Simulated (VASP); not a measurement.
# TiC in VASP: notebook

TiC is run at these levels: PBE; tasks: single point.

All numbers are computed with VASP 6.6.1; they aren't measurements. Logs are shortened: lines on timing, memory, paths and dates and some standing lists are left out, and cuts for length are marked.

### Step 1. The cell of the first run

The structure is cubic, space group Fm-3m (No. 225). The conventional cell has a = 4.333 Å, b = 4.333 Å, c = 4.333 Å, α = 90.00°, β = 90.00°, γ = 90.00°. Ti (site symmetry m-3m) has 6 C at 2.17 Å within 2.9 Å. Within 2.9 Å of C (site symmetry m-3m) lie 6 Ti at 2.17 Å.

### Step 2. Single point, PBE

The input, INCAR:

```
PREC = Accurate
ENCUT = 520
EDIFF = 1E-6
ISMEAR = 0
SIGMA = 0.15
LREAL = F
LASPH = T
NELM = 60
ALGO = Normal
ISIF = 2
LWAVE = F
LCHARG = F
GGA = PE
NBANDS = 15
```

The input, KPOINTS:

```
regular mesh
0
Gamma
  14 14 14
```

The input, POSCAR:

```
TiC
1.0
   -0.0000003114      2.1664756026      2.1664766075
    2.1664818064      0.0000003438      2.1664759523
    2.1664864015      2.1664795425     -0.0000042513
Ti C
1 1
Direct
   -0.0000000297     -0.0000000487      0.0000001118
    0.5000000297      0.5000000487      0.4999998882
```

Potentials or basis: VASP PAW PBE potentials, release 64 (Ti_sv, C).

Started as:

```console
$ cat potpaw_PBE.64/Ti_sv/POTCAR potpaw_PBE.64/C/POTCAR > POTCAR
$ mpirun -np 1 vasp_std > vasp.out
```

OUTCAR:

```text
PREC = Accurate
   ENCUT = 520
   EDIFF = 1E-6
   ISMEAR = 0
   LREAL = F
   LASPH = T
   NELM = 60
   ISIF = 2
   GGA = PE

 ion  position               nearest neighbor table
   1  1.000  1.000  0.000-   2 2.17   2 2.17   2 2.17   2 2.17   2 2.17   2 2.17
   2  0.500  0.500  0.500-   1 2.17   1 2.17   1 2.17   1 2.17   1 2.17   1 2.17

  LATTYP: Found a face centered cubic cell.
 ALAT       =     4.3329577587

  Lattice vectors:

 A1 = (  -0.0000003114,   2.1664756026,   2.1664766075)
 A2 = (   2.1664818064,   0.0000003438,   2.1664759523)
 A3 = (   2.1664864015,   2.1664795425,  -0.0000042513)

Analysis of symmetry for initial positions (statically):
=====================================================================
 Subroutine PRICEL returns:
 Original cell was already a primitive cell.

 Routine SETGRP: Setting up the symmetry group for a
 face centered cubic supercell.

 Subroutine GETGRP returns: Found 48 space group operations
 (whereof 48 operations were pure point group operations)
 out of a pool of 48 trial point group operations.

The static configuration has the point symmetry O_h .

Analysis of symmetry for dynamics (positions and initial velocities):
=====================================================================
 Subroutine PRICEL returns:
 Original cell was already a primitive cell.

 Routine SETGRP: Setting up the symmetry group for a
 face centered cubic supercell.

 Subroutine GETGRP returns: Found 48 space group operations
 (whereof 48 operations were pure point group operations)
 out of a pool of 48 trial point group operations.

The dynamic configuration has the point symmetry O_h .

 Subroutine INISYM returns: Found 48 space group operations
 (whereof 48 operations are pure point group operations),
 and found     1 'primitive' translations

----------------------------------------------------------------------------------------

                                     Primitive cell

  volume of cell :      20.3373

  direct lattice vectors                    reciprocal lattice vectors
    -0.000000311  2.166475603  2.166476607    -0.230788627  0.230789811  0.230789214
     2.166481806  0.000000344  2.166475952     0.230789150 -0.230789428  0.230789354
     2.166486401  2.166479542 -0.000004251     0.230788171  0.230788971 -0.230788831

  length of vectors
     3.063859890  3.063863814  3.063869602     0.399738650  0.399738812  0.399737681

  position of ions in fractional coordinates (direct lattice)
     0.999999970  0.999999951  0.000000112
     0.500000030  0.500000049  0.499999888

  ion indices of the primitive-cell ions
   primitive index   ion index
                 1           1
                 2           2

----------------------------------------------------------------------------------------

 KPOINTS: regular mesh

Automatic generation of k-mesh.
 Grid dimensions read from file:
 generate k-points for:   14   14   14

 Generating k-lattice:

  Cartesian coordinates                     Fractional coordinates (reciprocal lattice)
    -0.016484902  0.016484986  0.016484944     0.071428571 -0.000000000 -0.000000000
     0.016484939 -0.016484959  0.016484954     0.000000000  0.071428571 -0.000000000
     0.016484869  0.016484927 -0.016484917     0.000000000  0.000000000  0.071428571

  Length of vectors
     0.028552761  0.028552772  0.028552692

  Shift w.r.t. Gamma in fractional coordinates (k-lattice)
     0.000000000  0.000000000  0.000000000

 Subroutine IBZKPT returns following result:
 ===========================================

 Found    104 irreducible k-points:

 Following reciprocal coordinates:
            Coordinates               Weight
  0.000000  0.000000  0.000000      1.000000
  0.071429 -0.000000 -0.000000      8.000000
  0.142857  0.000000 -0.000000      8.000000
  0.214286 -0.000000 -0.000000      8.000000
  0.285714 -0.000000 -0.000000      8.000000
  0.357143 -0.000000 -0.000000      8.000000
[... 16 lines left out ...]
  0.214286  0.142857 -0.000000     24.000000
  0.285714  0.142857  0.000000     24.000000
 [... further k-points ...]
   k-points           NKPTS =    104   k-points in BZ     NKDIM =    104   number of bands    NBANDS=     15
   number of dos      NEDOS =    301   number of ions     NIONS =      2
   total plane-waves  NPLWV =  13824
   dimension x,y,z NGX =    24 NGY =   24 NGZ =   24
   dimension x,y,z NGXF=    48 NGYF=   48 NGZF=   48
   ions per type =               1   1
   NGX,Y,Z   is equivalent  to a cutoff of  13.02, 13.02, 13.02 a.u.
   NGXF,Y,Z  is equivalent  to a cutoff of  26.04, 26.04, 26.04 a.u.
 SYSTEM =  unknown system
   PREC   = accura    normal or accurate (medium, high low for compatibility)
   ISTART =      0    job   : 0-new  1-cont  2-samecut
   ICHARG =      2    charge: 1-file 2-atom 10-const
   ISPIN  =      1    spin polarized calculation?
   LNONCOLLINEAR =      F non collinear calculations
   LSORBIT =      F    spin-orbit coupling
   LASPH  =      T    aspherical Exc in radial PAW
   ENCUT  =  520.0 eV  38.22 Ry    6.18 a.u.   5.70  5.70  5.70*2*pi/ulx,y,z
   NELM   =     60;   NELMIN=  2; NELMDL= -5     # of ELM steps
   EDIFF  = 0.1E-05   stopping-criterion for ELM
   LREAL  =      F    real-space projection
   EDIFFG = 0.1E-04   stopping-criterion for IOM
   NSW    =      0    number of steps for IOM
   IBRION =     -1    ionic relax: 0-MD 1-quasi-New 2-CG
   NFREE  =      0    steps in history (QN), initial steepest desc. (CG)
   ISIF   =      2    stress and relaxation
   ISYM   =      2    0-nonsym 1-usesym 2-fastsym
   POTIM  = 0.5000    time-step for ionic-motion
   TEBEG  =    0.0;   TEEND  =   0.0 temperature during run
   PSTRESS=    0.0 pullay stress
   NELECT =      16.0000    total number of electrons
   NUPDOWN=      -1.0000    fix difference up-down
   EMIN   =  10.00;   EMAX   =-10.00  energy-range for DOS
   EFERMI =   0.00;   METHOD = LEGACY
   ISMEAR =     0;   SIGMA  =   0.15  broadening in eV -4-tet -1-fermi 0-gaus
   EFERMI_NEDOS =   21; number of points for ismear=-14 and -15
   IALGO  =     38    algorithm
   IMIX   =      4    mixing-type and parameters
     AMIX     =   0.40;   BMIX     =  1.00
     AMIX_MAG =   1.60;   BMIX_MAG =  1.00
  volume/ion in A,a.u.               =      10.17        68.62
  Fermi-wavevector in a.u.,A,eV,Ry     =   1.511298  2.855939 31.076005  2.284022
  Thomas-Fermi vector in A             =   2.621374
   LORBIT       =      0    0 simple, 1 ext, 2 COOP (PROOUT), +10 PAW based schemes
   GGA     = PE    functional components
   LHFCALC =     F    Hartree Fock is set to
   AEXX    =    0.0000 exact exchange contribution
   IVDW    =     0    specifies the selected vdW correction
   LEPSILON=     F    determine dielectric tensor
   LRPA    =     F    only Hartree local field effects (RPA)
 non-spin polarized calculation
 Gauss-broadening in eV      SIGMA  =   0.15
  energy-cutoff  :      520.00
  volume of cell :       20.34
 maximum number of plane-waves:       568
   NGX = 11   NGY = 11   NGZ = 11

 number of electron      16.0000000 magnetization

 Free energy of the ion-electron system (eV)
  ---------------------------------------------------
  ext. energy  EPLUGINS =         0.00000000
  ---------------------------------------------------
  free energy    TOTEN  =       -18.71085932 eV

  energy without entropy =      -18.70735121  energy(sigma->0) =      -18.70910527

 E-fermi :   9.3925     XC(G=0): -12.6922

 val. band max:        9.3640559337   @ k =   0.5000   0.5000  -0.0000
 cond. band min:       9.4043706934   @ k =   0.3571   0.2857   0.0000
 fundamental gap:      0.0403147596
 Fermi energy:         9.3925249560

 k-point     1 :       0.0000    0.0000    0.0000
  band No.  band energies     occupation
      1     -47.1917      2.00000
      2     -23.2163      2.00000
      3     -23.2163      2.00000
      4     -23.2163      2.00000
      5      -2.9917      2.00000
      6      10.0933      0.00000
      7      10.0934      0.00000
      8      10.0934      0.00000
      9      11.0764      0.00000
     10      11.0764      0.00000
     11      11.0765      0.00000
     12      11.1108      0.00000
     13      11.1108      0.00000
     14      19.8671      0.00000
     15      23.4279      0.00000

 k-point     2 :       0.0714   -0.0000   -0.0000
  band No.  band energies     occupation
      1     -47.1881      2.00000
      2     -23.2417      2.00000
      3     -23.2187      2.00000
      4     -23.2187      2.00000
      5      -2.8764      2.00000
      6       9.5400      0.16431
      7       9.7913      0.00017
      8       9.7914      0.00017
      9      10.4092      0.00000
     10      10.4092      0.00000
     11      11.3644      0.00000
     12      12.2477      0.00000
     13      12.2477      0.00000
     14      20.0742      0.00000
     15      23.4706      0.00000

 k-point     3 :       0.1429    0.0000   -0.0000
  band No.  band energies     occupation
      1     -47.1781      2.00000
      2     -23.3122      2.00000
      3     -23.2254      2.00000
      4     -23.2254      2.00000
      5      -2.5402      2.00000
      6       8.4889      2.00000
      7       8.8911      2.00000
      8       8.8911      2.00000
      9      10.5764      0.00000
     10      10.5764      0.00000
     11      11.7277      0.00000
     12      13.4635      0.00000
     13      13.4636      0.00000
     14      20.5352      0.00000
     15      23.4702      0.00000

 k-point     4 :       0.2143   -0.0000   -0.0000
  band No.  band energies     occupation
      1     -47.1636      2.00000
      2     -23.4128      2.00000
      3     -23.2350      2.00000
      4     -23.2350      2.00000
      5      -2.0101      2.00000
      6       7.2854      2.00000
      7       8.0649      2.00000
      8       8.0649      2.00000
      9      10.9420      0.00000
     10      10.9421      0.00000
     11      12.0515      0.00000
     12      14.6605      0.00000
     13      14.6605      0.00000
     14      20.7034      0.00000
     15      23.5287      0.00000
[... 307 lines left out ...]
 k-point    22 :       0.1429    0.1429   -0.0000
  band No.  band energies     occupation
      1     -47.1736      2.00000
      2     -23.3047      2.00000
      3     -23.2479      2.00000
      4     -23.2478      2.00000
      5      -2.4159      2.00000
      6       7.7199      2.00000
      7       9.3017      1.60803
      8       9.3018      1.60782
      9       9.5668      0.10045
     10      11.2853      0.00000
     11      12.3238      0.00000
     12      12.3239      0.00000
     13      14.1548      0.00000
     14      20.9691      0.00000
     15      23.6735      0.00000

 k-point    23 :       0.2143    0.1429   -0.0000
  band No.  band energies     occupation
      1     -47.1628      2.00000
      2     -23.3693      2.00000
      3     -23.2628      2.00000
      4     -23.2574      2.00000
      5      -2.0587      2.00000
      6       6.9757      2.00000
      7       8.6003      2.00000
      8       8.9126      1.99999
      9       9.8095      0.00008
     10      11.3824      0.00000
     11      12.6045      0.00000
     12      13.0120      0.00000
     13      14.8940      0.00000
     14      21.4649      0.00000
     15      23.6493      0.00000

 k-point    24 :       0.2857    0.1429    0.0000
  band No.  band energies     occupation
      1     -47.1487      2.00000
      2     -23.4593      2.00000
      3     -23.2765      2.00000
      4     -23.2681      2.00000
      5      -1.5453      2.00000
      6       6.2410      2.00000
      7       7.7616      2.00000
      8       8.2948      2.00000
      9      10.2222      0.00000
     10      11.6899      0.00000
     11      12.7977      0.00000
     12      13.9091      0.00000
     13      15.7486      0.00000
     14      21.5079      0.00000
     15      23.6595      0.00000

 [... further k-points ...]

------------------------ aborting loop because EDIFF is reached ----------------------------------------

  FORCE on cell =-STRESS in cart. coord.  units (eV):
  Direction    XX          YY          ZZ          XY          YZ          ZX
  --------------------------------------------------------------------------------------
  -------------------------------------------------------------------------------------
  Total        0.0243801      0.0243799      0.0243799      0.0000000     -0.0000000     -0.0000001
  in kB        1.9206647      1.9206525      1.9206543      0.0000038     -0.0000032     -0.0000043
  external PRESSURE =       1.9206571 kB  Pullay stress =       0.0000000 kB

 VOLUME and BASIS-vectors are now :
 -----------------------------------------------------------------------------
  energy-cutoff  :      520.00
  volume of cell :       20.34
      direct lattice vectors                 reciprocal lattice vectors
    -0.000000311  2.166475603  2.166476607    -0.230788627  0.230789811  0.230789214
     2.166481806  0.000000344  2.166475952     0.230789150 -0.230789428  0.230789354
     2.166486401  2.166479542 -0.000004251     0.230788171  0.230788971 -0.230788831

 POSITION                                       TOTAL-FORCE (eV/Angst)
 -----------------------------------------------------------------------------------
      2.16648      2.16648      4.33295        -0.000000      0.000000     -0.000000
      2.16648      2.16648      2.16647         0.000000     -0.000000      0.000000
 -----------------------------------------------------------------------------------
    total drift:                               -0.000215     -0.000279      0.000267

  FREE ENERGIE OF THE ION-ELECTRON SYSTEM (eV)
  ---------------------------------------------------
  free  energy   TOTEN  =       -18.7108593232 eV

  energy  without entropy=      -18.7073512140  energy(sigma->0) =      -18.70910527
```

Run time: 64 s. Hardware: 1 thread of AMD EPYC 7R43 (Zen 3), shared host; peak memory 0.13 GiB.

Results:

| Quantity | Value |
| --- | --- |
| Free energy | -18.7109 eV |
| Pressure | 0.2 GPa |
| Band gap on the k mesh | zero (bands 8 and 9 overlap by 1.10 eV) |

Levels at points of the mesh, in eV from the Fermi level:
```
           k point  band 5  band 6  band 7  band 8  band 9  band 10  band 11  band 12
(0.00, 0.00, 0.00)  -12.38    0.70    0.70    0.70    1.68     1.68     1.68     1.72
(0.50, 0.00, 0.00)   -8.91   -5.82   -2.88   -2.88    2.92     2.92     4.10     8.15
(0.50, 0.50, 0.00)  -10.10   -3.42   -1.60   -0.03   -0.03     2.71     3.52     3.52
```

### Step 3. Single point, PBE (atoms moved at random)

The input, INCAR:

```
SYSTEM = TiC
ALGO     = Normal         ! electronic algorithm
EDIFF    = 1E-6           ! SCF threshold, eV
ENCUT    = 520            ! plane-wave cutoff, eV
GGA      = PE             ! functional
ISIF     = 2              ! what is computed and relaxed
ISMEAR   = 0              ! smearing method
LASPH    = .TRUE.         ! aspherical terms in the spheres
LCHARG   = .FALSE.        ! write CHGCAR
LREAL    = .FALSE.        ! projectors in reciprocal space
LWAVE    = .FALSE.        ! write WAVECAR
NBANDS   = 15             ! bands
NELM     = 100            ! most SCF steps
PREC     = Accurate       ! precision mode
SIGMA    = 0.15           ! smearing width, eV
```

The input, KPOINTS:

```
k-points
0
G
  14 14 14
  0 0 0
```

The input, POSCAR:

```
TiC
1.0
    0.0000000000      2.1664615241      2.1664615241
    2.1664615241      0.0000000000      2.1664615241
    2.1664615241      2.1664615241      0.0000000000
Ti C
1 1
Direct
   -0.0079565363     -0.0041491931      0.0185332707
    0.5079565363      0.5041491931      0.4814667293
```

Potentials or basis: VASP PAW PBE potentials, release 64 (Ti_sv, C).

Started as:

```console
$ cat potpaw_PBE.64/Ti_sv/POTCAR potpaw_PBE.64/C/POTCAR > POTCAR
$ mpirun -np 1 vasp_std > vasp.out
```

Run time: 7.5 min. Hardware: 1 thread of AMD EPYC 7R43 (Zen 3), shared host; peak memory 0.46 GiB.

The run converged. Its results:

```yaml
Free_energy: -18.6714 eV
Pressure: 1.2 GPa
Largest_force: 0.820 eV/Å
Band_gap_on_the_k_mesh: zero (bands 8 and 9 overlap by 0.78 eV)
```

Forces on the atoms (eV/Å):
```
Ti  -0.549 -0.399  0.459
C    0.549  0.399 -0.459
```

Stress tensor (GPa, compression positive):
```
 1.49 -0.58  0.66
-0.58  1.00  0.49
 0.66  0.49  1.18
```

Levels at points of the mesh, in eV from the Fermi level:
```
           k point  band 4  band 5  band 6  band 7  band 8  band 9  band 10  band 11  band 12  band 13
(0.00, 0.00, 0.00)  -32.64  -12.41    0.35    0.50    0.56    1.13     1.27     2.01     2.26     2.34
(0.50, 0.00, 0.00)  -32.69   -8.95   -5.85   -2.91   -2.88    2.87     2.88     4.06     7.45     8.10
(0.00, 0.50, 0.00)  -32.69   -8.95   -5.85   -2.91   -2.87    2.87     2.88     4.05     7.39     8.07
(0.00, 0.00, 0.50)  -32.69   -8.96   -5.86   -2.94   -2.94    2.88     2.89     4.09     8.08     8.15
(0.50, 0.50, 0.50)  -32.69   -8.95   -5.85   -2.91   -2.88    2.87     2.88     4.06     7.42     8.08
(0.50, 0.50, 0.00)  -32.81  -10.13   -3.45   -1.80   -0.12    0.12     2.74     3.48     3.48     5.73
(0.00, 0.50, 0.50)  -32.81  -10.13   -3.44   -1.77   -0.11    0.09     2.73     3.48     3.48     5.72
(0.50, 0.00, 0.50)  -32.81  -10.13   -3.45   -1.81   -0.12    0.14     2.75     3.48     3.48     5.74
```

Caveat: the cell differs from its parent crystal (atoms moved at random).

The gap in the log of VASP goes by the Fermi energy; the results here count the filled bands.